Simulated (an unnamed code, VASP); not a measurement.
**LaTl3 in VASP and in the unnamed code**

```
La Tl
1.0
     4.70103    0.00000    0.00000
     0.00000    4.70103    0.00000
     0.00000    0.00000    4.70103
La Tl
1 3
Direct
  0.00000 0.00000 0.00000
  0.00000 0.50000 0.50000
  0.50000 0.00000 0.50000
  0.50000 0.50000 0.00000
```

Change from the starting cell: volume scaled by 0.94.

Alike in both runs: task single point; functional PBEsol; k mesh 8 × 8 × 8; occupations fermi-dirac, width 0.05 eV; no spin polarisation.

|  | VASP | unnamed code |
| --- | --- | --- |
| version | VASP 6.6.1 | unnamed code |
| potentials or method | VASP PAW PBE potentials, release 64 (La, Tl_d), cutoff 520 eV | all-electron LAPW, scalar-relativistic |

|  | VASP | unnamed code | unnamed code less VASP |
| --- | --- | --- | --- |
| pressure (GPa) | 3.6 | 3.7 | +0.12 |

VASP's potentials were made for PBE, not for PBEsol. The unnamed code ran all-electron here, and VASP with PAW potentials.

Neither program's run includes spin-orbit coupling.

Cost of the runs:

|  | VASP | unnamed code |
| --- | --- | --- |
| wall time | not given | 71 s |
| run on | 1 core | 1 thread |
| processor | Intel Xeon 8259CL | Arm Neoverse V2 |
| launch command | `mpirun -np 1 vasp_std > vasp.out` | `dft run input.yaml --threads 1 --pin off --max-ram 4096MiB --backend cpu --events-out ev --progress --plain --runs-dir out` |

Each time is that of a single run on a host shared with other jobs, which can slow it. A run may also have computed things that aren't shown. The unnamed code was a development build. These times show the scale of the cost.
